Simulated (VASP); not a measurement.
The system is MgO.

```
Mg O
1.0
     0.00000    2.10217    2.10217
     2.10217    0.00000    2.10217
     2.10217    2.10217    0.00000
Mg O
1 1
Direct
  0.00000 0.00000 0.00000
  0.50000 0.50000 0.50000
```

Base run:

```yaml
Program: VASP 6.6.1
Functional: PBE
Potentials_or_basis: VASP PAW PBE potentials, release 64 (Mg, O)
Cutoff: 600 eV
k_mesh: 20 × 20 × 20
Occupations: gaussian, width 0.01 eV
Spin: no spin polarisation
```

Its results: band gap on the k mesh 4.78 eV; pressure 4.6 GPa.

Problem. The run is repeated on the same cell with these changes: functional from PBE to HSE06; cutoff from 600 eV to 520 eV; k mesh from 20 × 20 × 20 to 6 × 6 × 6. What comes out?

Solution. Band gap on the k mesh 6.50 eV; pressure -0.6 GPa.

Several settings changed at once.

Caveats: some runs use coarse meshes; the cell stands under pressure (at least some runs); the PAW data sets were made with another functional, which shifts forces and pressure a little (at least some runs).

A k mesh can miss the band edges.

Wall times with 2 atoms in the input: PBE single point, 28 s; HSE06 single point, 16 min. They ran on one MPI rank of Intel Xeon 8481C. Launch command: `mpirun -np 1 vasp_std > vasp.out`. Each time covers all that its run computed. The hosts were shared with other jobs.
